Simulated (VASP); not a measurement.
# Na (Im-3m) in VASP: relaxation of cell and atoms with r2SCAN

Aim: the relaxation of cell and atoms of Na with r2SCAN.

All numbers are computed with VASP 6.6.1; they aren't measurements. Logs are shortened: lines on timing, memory, paths and dates and some standing lists are left out, and cuts for length are marked.

### 1 The cell of the first run

It takes space group Im-3m (No. 229, cubic). Conventional cell: a = 3.588 Å, b = 3.588 Å, c = 3.588 Å, α = 90.00°, β = 90.00°, γ = 90.00°. Na (site symmetry m-3m) has 14 Na at 3.11 to 3.59 Å within 4.1 Å.

### 2 Relaxation of cell and atoms, r2SCAN

POSCAR

```
Na
1.0
   -1.7938690636      1.7938690636      1.7938690636
    1.7938690636     -1.7938690636      1.7938690636
    1.7938690636      1.7938690636     -1.7938690636
Na
1
Direct
    0.0000000000      0.0000000000      0.0000000000
```

INCAR.step1

```
PREC = Accurate ; ENCUT = 1250
ISMEAR = 0 ; SIGMA = 0.1
LREAL = False ; LASPH = True
NELM = 120 ; GGA = PE
ALGO = Normal ; EDIFF = 1E-5
LWAVE = True ; LCHARG = False
GGA_COMPAT = False ; IBRION = 2
ISIF = 3 ; EDIFFG = -0.005
NELMIN = 4 ; NSW = 100
```

INCAR.step2

```
PREC = Accurate ; ENCUT = 1250
EDIFF = 1E-7 ; ISMEAR = 0
SIGMA = 0.1 ; LREAL = False
LASPH = True ; NELM = 120
ALGO = Normal ; ISIF = 3
LWAVE = False ; LCHARG = False
METAGGA = R2SCAN ; LMIXTAU = True
IBRION = 2 ; NSW = 80
EDIFFG = -0.05 ; ISTART = 1
GGA_COMPAT = False ; NELMIN = 4
```

KPOINTS

```
Automatic mesh
0
Gamma
  8 8 8
```

Potentials or basis: VASP PAW PBE potentials, release 64 (Na_sv).

Launch:

```bash
$ cat potpaw_PBE.64/Na_sv/POTCAR > POTCAR
$ cp INCAR.step1 INCAR
$ mpirun -np 1 vasp_std > vasp.out
$ cp INCAR.step2 INCAR
$ mpirun -np 1 vasp_std > vasp.out
```

OUTCAR:

```text
PREC = Accurate
   ENCUT = 1250
   EDIFF = 1E-7
   ISMEAR = 0
   LREAL = False
   LASPH = True
   NELM = 120
   ISIF = 3
   METAGGA = R2SCAN
   IBRION = 2
   NSW = 80
   EDIFFG = -0.05
   ISTART = 1
   NELMIN = 4

 ion  position               nearest neighbor table
   1  0.000  0.000  0.000-

  LATTYP: Found a body centered cubic cell.
 ALAT       =     3.5877381272

  Lattice vectors:

 A1 = (  -1.7938690636,   1.7938690636,   1.7938690636)
 A2 = (   1.7938690636,  -1.7938690636,   1.7938690636)
 A3 = (   1.7938690636,   1.7938690636,  -1.7938690636)

Analysis of symmetry for initial positions (statically):
=====================================================================
 Subroutine PRICEL returns:
 Original cell was already a primitive cell.

 Routine SETGRP: Setting up the symmetry group for a
 body centered cubic supercell.

 Subroutine GETGRP returns: Found 48 space group operations
 (whereof 48 operations were pure point group operations)
 out of a pool of 48 trial point group operations.

The static configuration has the point symmetry O_h .

Analysis of symmetry for dynamics (positions and initial velocities):
=====================================================================
 Subroutine PRICEL returns:
 Original cell was already a primitive cell.

 Routine SETGRP: Setting up the symmetry group for a
 body centered cubic supercell.

 Subroutine GETGRP returns: Found 48 space group operations
 (whereof 48 operations were pure point group operations)
 out of a pool of 48 trial point group operations.

The dynamic configuration has the point symmetry O_h .

 Subroutine INISYM returns: Found 48 space group operations
 (whereof 48 operations are pure point group operations),
 and found     1 'primitive' translations

----------------------------------------------------------------------------------------

                                     Primitive cell

  volume of cell :      23.0904

  direct lattice vectors                    reciprocal lattice vectors
    -1.793869064  1.793869064  1.793869064     0.000000000  0.278727144  0.278727144
     1.793869064 -1.793869064  1.793869064     0.278727144  0.000000000  0.278727144
     1.793869064  1.793869064 -1.793869064     0.278727144  0.278727144  0.000000000

  length of vectors
     3.107072360  3.107072360  3.107072360     0.394179707  0.394179707  0.394179707

  position of ions in fractional coordinates (direct lattice)
     0.000000000  0.000000000  0.000000000

  ion indices of the primitive-cell ions
   primitive index   ion index
                 1           1

----------------------------------------------------------------------------------------

 KPOINTS: Automatic mesh

Automatic generation of k-mesh.
 Grid dimensions read from file:
 generate k-points for:    8    8    8

 Generating k-lattice:

  Cartesian coordinates                     Fractional coordinates (reciprocal lattice)
     0.000000000  0.034840893  0.034840893     0.125000000  0.000000000  0.000000000
     0.034840893  0.000000000  0.034840893     0.000000000  0.125000000  0.000000000
     0.034840893  0.034840893  0.000000000     0.000000000  0.000000000  0.125000000

  Length of vectors
     0.049272463  0.049272463  0.049272463

  Shift w.r.t. Gamma in fractional coordinates (k-lattice)
     0.000000000  0.000000000  0.000000000

 Subroutine IBZKPT returns following result:
 ===========================================

 Found     29 irreducible k-points:

 Following reciprocal coordinates:
            Coordinates               Weight
  0.000000  0.000000  0.000000      1.000000
  0.125000  0.000000  0.000000     12.000000
  0.250000  0.000000  0.000000     12.000000
  0.375000  0.000000  0.000000     12.000000
  0.500000  0.000000  0.000000      6.000000
  0.125000  0.125000  0.000000     24.000000
[... 16 lines left out ...]
 -0.250000  0.250000  0.250000      6.000000
 -0.375000  0.375000  0.250000     24.000000
 [... further k-points ...]
   k-points           NKPTS =     29   k-points in BZ     NKDIM =     29   number of bands    NBANDS=      8
   number of dos      NEDOS =    301   number of ions     NIONS =      1
   total plane-waves  NPLWV =  46656
   dimension x,y,z NGX =    36 NGY =   36 NGZ =   36
   dimension x,y,z NGXF=    72 NGYF=   72 NGZF=   72
   ions per type =               1
   NGX,Y,Z   is equivalent  to a cutoff of  19.26, 19.26, 19.26 a.u.
   NGXF,Y,Z  is equivalent  to a cutoff of  38.52, 38.52, 38.52 a.u.
 SYSTEM =  unknown system
   PREC   = accura    normal or accurate (medium, high low for compatibility)
   ISTART =      1    job   : 0-new  1-cont  2-samecut
   ICHARG =      0    charge: 1-file 2-atom 10-const
   ISPIN  =      1    spin polarized calculation?
   LNONCOLLINEAR =      F non collinear calculations
   LSORBIT =      F    spin-orbit coupling
   LASPH  =      T    aspherical Exc in radial PAW
   ENCUT  = 1250.0 eV  91.87 Ry    9.59 a.u.   8.96  8.96  8.96*2*pi/ulx,y,z
   NELM   =    120;   NELMIN=  4; NELMDL=  0     # of ELM steps
   EDIFF  = 0.1E-06   stopping-criterion for ELM
   LREAL  =      F    real-space projection
   EDIFFG = -.5E-01   stopping-criterion for IOM
   NSW    =     80    number of steps for IOM
   IBRION =      2    ionic relax: 0-MD 1-quasi-New 2-CG
   NFREE  =      1    steps in history (QN), initial steepest desc. (CG)
   ISIF   =      3    stress and relaxation
   ISYM   =      2    0-nonsym 1-usesym 2-fastsym
   POTIM  = 0.5000    time-step for ionic-motion
   TEBEG  =    0.0;   TEEND  =   0.0 temperature during run
   PSTRESS=    0.0 pullay stress
   NELECT =       9.0000    total number of electrons
   NUPDOWN=      -1.0000    fix difference up-down
   EMIN   =  10.00;   EMAX   =-10.00  energy-range for DOS
   EFERMI =   0.00;   METHOD = LEGACY
   ISMEAR =     0;   SIGMA  =   0.10  broadening in eV -4-tet -1-fermi 0-gaus
   EFERMI_NEDOS =   21; number of points for ismear=-14 and -15
   IALGO  =     38    algorithm
   IMIX   =      4    mixing-type and parameters
     AMIX     =   0.40;   BMIX     =  1.00
     AMIX_MAG =   1.60;   BMIX_MAG =  1.00
  volume/ion in A,a.u.               =      23.09       155.82
  Fermi-wavevector in a.u.,A,eV,Ry     =   1.195854  2.259837 19.457249  1.430067
  Thomas-Fermi vector in A             =   2.331809
   LORBIT       =      0    0 simple, 1 ext, 2 COOP (PROOUT), +10 PAW based schemes
   METAGGA = R2SCAN    functional components
   LHFCALC =     F    Hartree Fock is set to
   AEXX    =    0.0000 exact exchange contribution
   IVDW    =     0    specifies the selected vdW correction
   LEPSILON=     F    determine dielectric tensor
   LRPA    =     F    only Hartree local field effects (RPA)
 conjugate gradient relaxation of ions
 non-spin polarized calculation
 Gauss-broadening in eV      SIGMA  =   0.10
  energy-cutoff  :     1250.00
  volume of cell :       23.09
 maximum number of plane-waves:      2340
   NGX = 17   NGY = 17   NGZ = 17

--------------------------------------- Ionic step        1  -------------------------------------------

 number of electron       9.0000002 magnetization

 Free energy of the ion-electron system (eV)
  ---------------------------------------------------
  ext. energy  EPLUGINS =         0.00000000
  ---------------------------------------------------
  free energy    TOTEN  =        -3.25857043 eV

  energy without entropy =       -3.25516847  energy(sigma->0) =       -3.25686945

------------------------ aborting loop because EDIFF is reached ----------------------------------------

  FORCE on cell =-STRESS in cart. coord.  units (eV):
  Direction    XX          YY          ZZ          XY          YZ          ZX
  --------------------------------------------------------------------------------------
  -------------------------------------------------------------------------------------
  Total        1.3245601      1.3245601      1.3245601      0.0000000      0.0000000     -0.0000000
  in kB       91.9073048     91.9073048     91.9073048      0.0000000      0.0000000     -0.0000000
  external PRESSURE =      91.9073048 kB  Pullay stress =       0.0000000 kB
[... 125 lines left out ...]
  energy  without entropy=       -3.5111205552  energy(sigma->0) =       -3.51287763

--------------------------------------- Ionic step        5  -------------------------------------------

 number of electron       9.0000003 magnetization

 Free energy of the ion-electron system (eV)
  ---------------------------------------------------
  ext. energy  EPLUGINS =         0.00000000
  ---------------------------------------------------
  free energy    TOTEN  =        -3.51530921 eV

  energy without entropy =       -3.51177527  energy(sigma->0) =       -3.51354224

 E-fermi :   0.8116     XC(G=0):  -6.8529

 val. band max:        0.6295494781   @ k =   0.2500   0.2500   0.0000
 cond. band min:       0.8972266990   @ k =   0.3750   0.1250   0.0000
 fundamental gap:      0.2676772208
 Fermi energy:         0.8116424733

 k-point     1 :       0.0000    0.0000    0.0000
  band No.  band energies     occupation
      1     -54.8463      2.00000
      2     -25.2446      2.00000
      3     -25.2446      2.00000
      4     -25.2446      2.00000
      5      -2.8596      2.00000
      6      13.5735      0.00000
      7      13.5735      0.00000
      8      13.5737      0.00000
[... 243 lines left out ...]
 k-point    24 :      -0.3750    0.3750    0.2500
  band No.  band energies     occupation
      1     -54.8434      2.00000
      2     -25.2749      2.00000
      3     -25.2639      2.00000
      4     -25.2596      2.00000
      5       0.9157      0.14106
      6       5.3521      0.00000
      7       7.3942      0.00000
      8       8.1173      0.00000

 [... further k-points ...]

------------------------ aborting loop because EDIFF is reached ----------------------------------------

  FORCE on cell =-STRESS in cart. coord.  units (eV):
  Direction    XX          YY          ZZ          XY          YZ          ZX
  --------------------------------------------------------------------------------------
  -------------------------------------------------------------------------------------
  Total        0.0056172      0.0056172      0.0056172      0.0000000      0.0000000     -0.0000000
  in kB        0.2503985      0.2503985      0.2503985      0.0000000      0.0000000     -0.0000000
  external PRESSURE =       0.2503985 kB  Pullay stress =       0.0000000 kB
[... 16 lines left out ...]
  FREE ENERGIE OF THE ION-ELECTRON SYSTEM (eV)
  ---------------------------------------------------
  free  energy   TOTEN  =        -3.5153092054 eV

  energy  without entropy=       -3.5117752709  energy(sigma->0) =       -3.51354224

 reached required accuracy - stopping structural energy minimisation
```

Wall time 6.9 min (1 thread of Intel Xeon Platinum 8375C at 2.90GHz (Ice Lake), shared host); peak memory 0.22 GiB.

Results:

```yaml
Free_energy: -3.5153 eV
Relaxed_volume: 35.94 Å³/atom
Relaxed_cell: a = 3.601 Å, b = 3.601 Å, c = 3.601 Å, α = 109.47°, β = 109.47°, γ = 109.47°
Space_group_after_relaxing_to_0.1_Å: Im-3m (No. 229)
Energy_gained_by_relaxing: 256.7 meV/atom
Ionic_steps: 5
Pressure_after_relaxing: 0.0 GPa
Band_gap_on_the_k_mesh: zero (an odd number of electrons rules out a gap without spin polarisation)
```

The path:
| step | energy change (eV) | largest force (eV/Å) | pressure (GPa) | volume (Å³) |
| --- | --- | --- | --- | --- |
| 1 | 0.0000 | 0.0000 | 9.19 | 23.09 |
| 2 | -0.1812 | 0.0000 | 3.75 | 27.81 |
| 3 | -0.2491 | 0.0000 | 0.87 | 32.92 |
| 4 | -0.2561 | 0.0000 | 0.23 | 35.02 |
| 5 | -0.2567 | 0.0000 | 0.03 | 35.94 |

Final structure:
```cif
data_structure
_symmetry_space_group_name_H-M 'P 1'
_symmetry_Int_Tables_number 1
_cell_length_a 3.6009
_cell_length_b 3.6009
_cell_length_c 3.6009
_cell_angle_alpha 109.471
_cell_angle_beta 109.471
_cell_angle_gamma 109.471
_cell_volume 35.94
loop_
_atom_site_label
_atom_site_type_symbol
_atom_site_fract_x
_atom_site_fract_y
_atom_site_fract_z
_atom_site_occupancy
Na1 Na 0.00000 0.00000 0.00000 1
```

Caveat: the volume moved by over 15 % at a fixed basis, so the end points are rough; the PAW data sets were made with another functional, which shifts forces and pressure a little.

The gap in the log of VASP goes by the Fermi energy; the results here count the filled bands.